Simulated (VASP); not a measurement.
# Sn3GeO8 (Immm) in VASP: further runs

The runs below take Sn3GeO8 through single point, with PBEsol.

All numbers are computed with VASP 6.6.1; they aren't measurements. Logs are shortened: lines on timing, memory, paths and dates and some standing lists are left out, and cuts for length are marked.

## (1) The cell of the first run

The structure is orthorhombic, space group Immm (No. 71). The conventional cell has a = 6.263 Å, b = 6.626 Å, c = 6.642 Å, α = 90.00°, β = 90.00°, γ = 90.00°. Ge (site symmetry mmm) has 6 O at 1.92 to 1.97 Å within 2.5 Å. Sn (site symmetry mmm) has 6 O at 2.01 to 2.08 Å within 2.7 Å. Within 2.7 Å of Sn (site symmetry 2mm) lie 6 O at 2.04 to 2.08 Å. O (site symmetry m2m) has 1 Ge at 1.97 Å and 2 Sn at 2.06 Å and 5 O at 2.68 to 2.75 Å within 2.8 Å. O (site symmetry m2m) has 3 Sn at 2.01 to 2.04 Å and 1 O at 2.61 Å within 2.7 Å. Within 2.5 Å of O (site symmetry m) lie 1 Ge at 1.92 Å and 2 Sn at 2.08 Å and 1 O at 2.49 Å.

## (2) Single point, PBEsol

INCAR reads:

```
  PREC = Accurate
  ENCUT = 520
  EDIFF = 1E-7
  ISMEAR = 0
  SIGMA = 0.02
  LREAL = False
  LASPH = True
  NELM = 100
  ALGO = Normal
  ISIF = 2
  LWAVE = False
  LCHARG = True
  GGA = PS
  LELF = True
  LVHAR = True
  NBANDS = 64
```

KPOINTS reads:

```
Automatic mesh
0
Gamma
  6 6 6
```

POSCAR reads:

```
Sn3GeO8
1.0
   -0.0055282817      4.6908283921     -3.1314976763
    0.0055282817     -4.6908283921     -3.1314976763
   -4.6908283921      0.0055282817      3.1314976763
Ge Sn O
1 3 8
Direct
    0.5000000000      0.5000000000      0.0000000000
    0.0000000000      0.0000000000      0.0000000000
    0.2495189493      0.7495189493      0.5000000000
    0.7504810507      0.2504810507      0.5000000000
    0.5000000000      0.2024680554      0.7024680554
    0.0000000000      0.6968409295      0.6968409295
    0.5455958074      0.7327839376      0.8128118698
    0.0800279322      0.2672160624      0.8128118698
    0.5000000000      0.7975319446      0.2975319446
    0.0000000000      0.3031590705      0.3031590705
    0.9199720678      0.7327839376      0.1871881302
    0.4544041926      0.2672160624      0.1871881302
```

Potentials or basis: VASP PAW PBE potentials, release 64 (Ge_d, Sn_d, O).

On the command line:

```sh
$ cat potpaw_PBE.64/Ge_d/POTCAR potpaw_PBE.64/Sn_d/POTCAR potpaw_PBE.64/O/POTCAR > POTCAR
$ mpirun -np 1 vasp_std > vasp.out
```

OUTCAR:

```text
PREC = Accurate
   ENCUT = 520
   EDIFF = 1E-7
   ISMEAR = 0
   LREAL = False
   LASPH = True
   NELM = 100
   ISIF = 2
   GGA = PS

 ion  position               nearest neighbor table
   1  0.500  0.500  0.000-   7 1.92  12 1.92  11 1.92   8 1.92   5 1.97   9 1.97   2 3.13   2 3.13

   2  0.000  0.000  0.000-   6 2.01  10 2.01   8 2.08  11 2.08   7 2.08  12 2.08   1 3.13   1 3.13
                             4 3.66   3 3.66   4 3.66   3 3.66   4 3.67   4 3.67   3 3.67   3 3.67
   3  0.250  0.750  0.500-   6 2.04  10 2.04   9 2.06   5 2.06  11 2.08   7 2.08   4 3.13   4 3.14
                             2 3.66   2 3.66   2 3.67   2 3.67
   4  0.750  0.250  0.500-   6 2.04  10 2.04   9 2.06   5 2.06   8 2.08  12 2.08   3 3.13   3 3.14
                             2 3.66   2 3.66   2 3.67   2 3.67
   5  0.500  0.202  0.702-   1 1.97   3 2.06   4 2.06
   6  0.000  0.697  0.697-   2 2.01   3 2.04   4 2.04
   7  0.546  0.733  0.813-   1 1.92   3 2.08   2 2.08
   8  0.080  0.267  0.813-   1 1.92   4 2.08   2 2.08
   9  0.500  0.798  0.298-   1 1.97   3 2.06   4 2.06
  10  0.000  0.303  0.303-   2 2.01   3 2.04   4 2.04
  11  0.920  0.733  0.187-   1 1.92   3 2.08   2 2.08
  12  0.454  0.267  0.187-   1 1.92   4 2.08   2 2.08

  LATTYP: Found a body centered orthorhombic cell.
 ALAT       =     6.2629953526
 B/A-ratio  =     1.0579626180
 C/A-ratio  =     1.0604592416

  Lattice vectors:

 A1 = (   0.0055282817,  -4.6908283921,  -3.1314976763)
 A2 = (   4.6908283921,  -0.0055282817,   3.1314976763)
 A3 = (  -4.6908283921,   0.0055282817,   3.1314976763)

Analysis of symmetry for initial positions (statically):
=====================================================================
 Subroutine PRICEL returns:
 Original cell was already a primitive cell.

 Routine SETGRP: Setting up the symmetry group for a
 body centered orthorhombic supercell.

 Subroutine GETGRP returns: Found  8 space group operations
 (whereof  8 operations were pure point group operations)
 out of a pool of  8 trial point group operations.

The static configuration has the point symmetry D_2h.

Analysis of symmetry for dynamics (positions and initial velocities):
=====================================================================
 Subroutine PRICEL returns:
 Original cell was already a primitive cell.

 Routine SETGRP: Setting up the symmetry group for a
 body centered orthorhombic supercell.

[... 135 lines left out ...]
   NELECT =     104.0000    total number of electrons
   NUPDOWN=      -1.0000    fix difference up-down
   EMIN   =  10.00;   EMAX   =-10.00  energy-range for DOS
   EFERMI =   0.00;   METHOD = LEGACY
   ISMEAR =     0;   SIGMA  =   0.02  broadening in eV -4-tet -1-fermi 0-gaus
   EFERMI_NEDOS =   21; number of points for ismear=-14 and -15
   IALGO  =     38    algorithm
   IMIX   =      4    mixing-type and parameters
     AMIX     =   0.40;   BMIX     =  1.00
     AMIX_MAG =   1.60;   BMIX_MAG =  1.00
  volume/ion in A,a.u.               =      11.48        77.50
  Fermi-wavevector in a.u.,A,eV,Ry     =   1.490479  2.816596 30.225703  2.221527
  Thomas-Fermi vector in A             =   2.603255
   LORBIT       =      0    0 simple, 1 ext, 2 COOP (PROOUT), +10 PAW based schemes
   GGA     = PS    functional components
   LHFCALC =     F    Hartree Fock is set to
   AEXX    =    0.0000 exact exchange contribution
   IVDW    =     0    specifies the selected vdW correction
   LEPSILON=     F    determine dielectric tensor
   LRPA    =     F    only Hartree local field effects (RPA)
 non-spin polarized calculation
 Gauss-broadening in eV      SIGMA  =   0.02
  energy-cutoff  :      520.00
  volume of cell :      137.81
 maximum number of plane-waves:      3743
 NGX is ok and might be reduce to    42
   NGX = 21   NGY = 21   NGZ = 21

 number of electron     104.0000026 magnetization

 Free energy of the ion-electron system (eV)
  ---------------------------------------------------
  ext. energy  EPLUGINS =         0.00000000
  ---------------------------------------------------
  free energy    TOTEN  =       -79.70543740 eV

  energy without entropy =      -79.70543740  energy(sigma->0) =      -79.70543740

 E-fermi :   5.8730     XC(G=0): -11.6339

 val. band max:        5.7616613074   @ k =   0.0000   0.0000   0.0000
 cond. band min:       6.6792569185   @ k =   0.0000   0.0000   0.0000
 fundamental gap:      0.9175956111
 Fermi energy:         5.8730191314

 k-point     1 :       0.0000    0.0000    0.0000
  band No.  band energies     occupation
      1     -18.1757      2.00000
      2     -18.1743      2.00000
      3     -17.9870      2.00000
      4     -17.9855      2.00000
      5     -17.9799      2.00000
      6     -15.2963      2.00000
[... 1597 lines left out ...]
     63      15.2224      0.00000
     64      15.8735      0.00000

 [... further k-points ...]

------------------------ aborting loop because EDIFF is reached ----------------------------------------

  FORCE on cell =-STRESS in cart. coord.  units (eV):
  Direction    XX          YY          ZZ          XY          YZ          ZX
  --------------------------------------------------------------------------------------
  -------------------------------------------------------------------------------------
  Total        0.3946238      0.3946238      0.6433559      0.0026448     -0.0000000      0.0000000
  in kB        4.5878934      4.5878934      7.4796504      0.0307487     -0.0000000      0.0000000
  external PRESSURE =       5.5518124 kB  Pullay stress =       0.0000000 kB

 VOLUME and BASIS-vectors are now :
 -----------------------------------------------------------------------------
  energy-cutoff  :      520.00
  volume of cell :      137.81
      direct lattice vectors                 reciprocal lattice vectors
    -0.005528282  4.690828392 -3.131497676    -0.106465508  0.106465508 -0.159668009
     0.005528282 -4.690828392 -3.131497676    -0.106716750 -0.106716750 -0.159668009
    -4.690828392  0.005528282  3.131497676    -0.213182258 -0.000251242  0.000000000

 POSITION                                       TOTAL-FORCE (eV/Angst)
 -----------------------------------------------------------------------------------
      0.00000      0.00000     -3.13150         0.000000     -0.000000      0.000000
      0.00000      0.00000      0.00000         0.000000     -0.000000      0.000000
     -2.34265     -2.34265     -1.56274         0.000000     -0.000000      0.004690
     -2.34818      2.34818     -1.56876         0.000000     -0.000000     -0.004690
     -3.29680      1.39955     -0.00000        -0.029934     -0.029934      0.000000
     -3.26491     -3.26491      0.00000        -0.014492     -0.014492      0.000000
     -3.81173     -0.87357     -1.45792        -0.002008      0.002008      0.021655
     -3.81173     -0.87357      1.45792        -0.002008      0.002008     -0.021655
     -1.39403     -1.39403     -3.13150         0.029934      0.029934     -0.000000
     -1.42039     -1.42039      0.00000         0.014492      0.014492      0.000000
     -0.87910      0.87910     -4.58942         0.002008     -0.002008      0.021655
     -0.87910      0.87910     -1.67357         0.002008     -0.002008     -0.021655
 -----------------------------------------------------------------------------------
    total drift:                               -0.000000      0.000000     -0.000000

  FREE ENERGIE OF THE ION-ELECTRON SYSTEM (eV)
  ---------------------------------------------------
  free  energy   TOTEN  =       -79.7054373990 eV

  energy  without entropy=      -79.7054373990  energy(sigma->0) =      -79.70543740
```

Wall time 8.4 min (1 thread of Intel Xeon 8481C, shared host); peak memory 0.46 GiB.

Results:

- Free energy: -79.7054 eV
- Pressure: 0.6 GPa
- Largest force: 0.042 eV/Å
- Band gap on the k mesh: 0.92 eV

Forces in eV/Å, atoms in the order of the input:
```
Ge   0.000  0.000  0.000
Sn   0.000  0.000  0.000
Sn   0.000  0.000  0.005
Sn   0.000  0.000 -0.005
O   -0.030 -0.030  0.000
O   -0.014 -0.014  0.000
O   -0.002  0.002  0.022
O   -0.002  0.002 -0.022
O    0.030  0.030  0.000
O    0.014  0.014  0.000
O    0.002 -0.002  0.022
O    0.002 -0.002 -0.022
```

Caveat: the PAW data sets were made with another functional, which shifts forces and pressure a little; spin-orbit coupling is left out, which moves the levels of the heavy elements.

## (3) Single point, PBEsol

INCAR reads:

```
ALGO = Normal ; EDIFF = 1E-6
ENCUT = 600 ; GGA = PS
GGA_COMPAT = F ; ISIF = 2
ISMEAR = 0 ; LASPH = T
LCHARG = F ; LREAL = F
LWAVE = F ; NBANDS = 64
NELM = 120 ; PREC = Accurate
SIGMA = 0.02
```

KPOINTS reads:

```
k-points
0
Gamma
  4 4 4
```

POSCAR reads:

```
Sn3GeO8
1.0
   -0.0055282822      4.6908283928     -3.1314976739
    0.0055282822     -4.6908283928     -3.1314976739
   -4.6908283928      0.0055282822      3.1314976739
Ge Sn O
1 3 8
Direct
    0.5000000000      0.5000000000      0.0000000000
    0.0000000000      0.0000000000      0.0000000000
    0.2495189494      0.7495189494      0.5000000000
    0.7504810506      0.2504810506      0.5000000000
    0.5000000000      0.2024680555      0.7024680555
    0.0000000000      0.6968409295      0.6968409295
    0.5455958075      0.7327839376      0.8128118699
    0.0800279323      0.2672160624      0.8128118699
    0.5000000000      0.7975319445      0.2975319445
    0.0000000000      0.3031590705      0.3031590705
    0.9199720677      0.7327839376      0.1871881301
    0.4544041925      0.2672160624      0.1871881301
```

Potentials or basis: VASP PAW PBE potentials, release 64 (Ge_d, Sn_d, O).

On the command line:

```sh
$ cat potpaw_PBE.64/Ge_d/POTCAR potpaw_PBE.64/Sn_d/POTCAR potpaw_PBE.64/O/POTCAR > POTCAR
$ mpirun -np 1 vasp_std > vasp.out
```

It took 5.2 min on 1 thread of Intel Xeon 8481C, shared host; peak memory 0.41 GiB.

It converged, with:

| Item | Value |
| --- | --- |
| Free energy | -79.7224 eV |
| Pressure | 0.4 GPa |
| Largest force | 0.039 eV/Å |
| Band gap on the k mesh | 0.92 eV |

Forces on the atoms (eV/Å):
```
Ge   0.000  0.000  0.000
Sn   0.000  0.000  0.000
Sn   0.000  0.000  0.006
Sn   0.000  0.000 -0.006
O   -0.028 -0.028  0.000
O   -0.014 -0.014  0.000
O   -0.003  0.003  0.022
O   -0.003  0.003 -0.022
O    0.028  0.028  0.000
O    0.014  0.014  0.000
O    0.003 -0.003  0.022
O    0.003 -0.003 -0.022
```

Stress tensor (GPa, compression positive):
```
0.28 0.00 0.00
0.00 0.28 0.00
0.00 0.00 0.52
```

Levels at points of the mesh, in eV from the valence-band top:
| k point | band 49 | band 50 | band 51 | band 52 | band 53 | band 54 | band 55 | band 56 |
| --- | --- | --- | --- | --- | --- | --- | --- | --- |
| (0.00, 0.00, 0.00) | -0.79 | -0.78 | -0.77 | 0.00 | 0.92 | 4.33 | 4.59 | 5.71 |
| (0.50, 0.00, 0.00) | -0.88 | -0.83 | -0.54 | -0.52 | 4.07 | 4.42 | 5.83 | 5.97 |
| (0.00, 0.50, 0.00) | -1.08 | -0.90 | -0.57 | -0.52 | 4.23 | 4.27 | 5.73 | 5.96 |
| (0.50, 0.50, 0.00) | -1.02 | -0.71 | -0.68 | -0.66 | 4.04 | 4.18 | 6.02 | 6.09 |
| (0.50, 0.50, 0.50) | -1.38 | -1.22 | -1.17 | -0.83 | 4.32 | 4.53 | 5.81 | 5.86 |

Caveat: the PAW data sets were made with another functional, which shifts forces and pressure a little; spin-orbit coupling is left out, which moves the levels of the heavy elements.

## (4) Single point, PBEsol

INCAR reads:

```
  PREC = Accurate
  ENCUT = 600
  EDIFF = 1E-6
  ISMEAR = 0
  SIGMA = 0.02
  LREAL = False
  LASPH = True
  NELM = 120
  ALGO = Normal
  ISIF = 2
  LWAVE = False
  LCHARG = True
  GGA = PS
  LELF = True
  LVHAR = True
  NBANDS = 64
  GGA_COMPAT = False
```

KPOINTS reads:

```
Automatic mesh
0
Gamma
  6 6 6
```

POSCAR is that of step 3.

On the command line:

```sh
$ cat potpaw_PBE.64/Ge_d/POTCAR potpaw_PBE.64/Sn_d/POTCAR potpaw_PBE.64/O/POTCAR > POTCAR
$ mpirun -np 1 vasp_std > vasp.out
```

Run time: 17 min. Hardware: 1 thread of Intel Xeon 8481C, shared host; peak memory 0.58 GiB.

It converged, with:

```
Free energy            : -79.7243 eV
Pressure               : 0.4 GPa
Largest force          : 0.041 eV/Å
Band gap on the k mesh : 0.92 eV
```

Forces on the atoms (eV/Å):
```
Ge   0.000  0.000  0.000
Sn   0.000  0.000  0.000
Sn   0.000  0.000  0.006
Sn   0.000  0.000 -0.006
O   -0.029 -0.029  0.000
O   -0.014 -0.014  0.000
O   -0.003  0.003  0.022
O   -0.003  0.003 -0.022
O    0.029  0.029  0.000
O    0.014  0.014  0.000
O    0.003 -0.003  0.022
O    0.003 -0.003 -0.022
```

Stress tensor (GPa, compression positive):
```
0.29 0.00 0.00
0.00 0.29 0.00
0.00 0.00 0.56
```

Levels at points of the mesh, in eV from the valence-band top:
```
           k point  band 50  band 51  band 52  band 53  band 54  band 55
(0.00, 0.00, 0.00)    -0.78    -0.77     0.00     0.92     4.33     4.59
(0.50, 0.00, 0.00)    -0.83    -0.54    -0.52     4.08     4.42     5.83
(0.00, 0.50, 0.00)    -0.90    -0.57    -0.52     4.23     4.27     5.73
(0.50, 0.50, 0.00)    -0.71    -0.68    -0.66     4.04     4.18     6.02
(0.50, 0.50, 0.50)    -1.22    -1.17    -0.83     4.32     4.53     5.81
```

Caveat: the PAW data sets were made with another functional, which shifts forces and pressure a little; spin-orbit coupling is left out, which moves the levels of the heavy elements.

(Part 1 of 2 ends here.)
